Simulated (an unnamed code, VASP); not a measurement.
## Two plane-wave programs on HgTe

INCAR

```
SYSTEM = HgTe
PREC = Accurate ; ENCUT = 520
EDIFF = 1E-7 ; ISMEAR = 0
SIGMA = 0.02 ; LREAL = .False.
LASPH = .True. ; NELM = 100
ALGO = Normal ; ISIF = 2
LWAVE = .False. ; LCHARG = .False.
GGA = PS ; NBANDS = 36
```

File KPOINTS:

```
Automatic mesh
0
Gamma
  12 12 4
  0 0 0
```

POSCAR

```
HgTe
1.0
    4.5129127516      0.0000000000      0.0000000000
   -2.2564563758      3.9082970879      0.0000000000
    0.0000000000      0.0000000000     10.1563178308
Hg Te
3 3
Direct
    0.3556896551      0.3556896551      0.0000000000
    0.0000000000      0.6443103449      0.6666666667
    0.6443103449      0.0000000000      0.3333333333
    0.4587185872      0.4587185872      0.5000000000
    0.0000000000      0.5412814128      0.1666666667
    0.5412814128      0.0000000000      0.8333333333
```

Input for the unnamed code:

```yaml
crystal:
  lattice:
    - [4.512912741, 0.0, 0.0]
    - [-2.2564563705, 3.9082970788, 0.0]
    - [0.0, 0.0, 10.1563178717]
  atoms:
    - { symbol: Hg, position: [0.3556896463, 0.3556896463, 0.0] }
    - { symbol: Hg, position: [0.0, 0.6443103537, 0.6666666667] }
    - { symbol: Hg, position: [0.6443103537, 0.0, 0.3333333333] }
    - { symbol: Te, position: [0.4587185877, 0.4587185877, 0.5] }
    - { symbol: Te, position: [0.0, 0.5412814123, 0.1666666667] }
    - { symbol: Te, position: [0.5412814123, 0.0, 0.8333333333] }
basis:
  ecutwfc: 420
kpoints:
  mp_grid: { grid: [12, 12, 4] }
  band_path: { path: [VBM, CBM], npoints: 2 }
hamiltonian:
  xc: pbesol
scf:
  occupations: { method: gaussian, width: 0.02 }
output:
  forces: true
  stress: true
  eigenvalues: true
checkpoint:
  read: start.run
  write: ck
  compress: false
  write_wavefunctions: false
  write_every: 100000
```

Alike in both runs: task single point; functional PBEsol; k mesh 12 × 12 × 4; occupations gaussian, width 0.02 eV; no spin polarisation.

|  | VASP | unnamed code |
| --- | --- | --- |
| version | VASP 6.6.1 | unnamed code |
| potentials or method | VASP PAW PBE potentials, release 64 (Hg, Te), cutoff 520 eV | scalar-relativistic, plane waves, PAW |
| valence electrons in the cell | 54 | 108 |

The unnamed code gave:

* gap on the k mesh at the Fermi level (eV): 0.35
* least direct gap on the mesh (eV): 0.57

Task: Which values does VASP return?

Result: gap on the k mesh at the Fermi level (eV): 0.34; least direct gap on the mesh (eV): 0.56.

VASP's potentials were made for PBE, not for PBEsol. The functional is the same, so the differences come from potentials, cutoffs and numerics. VASP's potentials hold 54 valence electrons a cell and the unnamed code's 108, so a difference there can come from the potentials and not from the codes.

Neither program's run includes spin-orbit coupling.

How long it took:

|  | unnamed code | VASP |
| --- | --- | --- |
| wall time | 201 s | not given |
| run on | 1 thread | 1 core |
| processor | Arm Neoverse V1 | Intel Xeon 6975P-C |
| launch command | `dft run input.yaml --threads 1 --pin off --max-ram 2560MiB --backend cpu --events-out ev --progress --plain --runs-dir out` | `mpirun -np 1 vasp_std > vasp.out` |

Each run was timed once on a host shared with other jobs, which can slow it. A run may also have computed things that aren't shown. The unnamed code was a development build. These times show the scale of the cost.
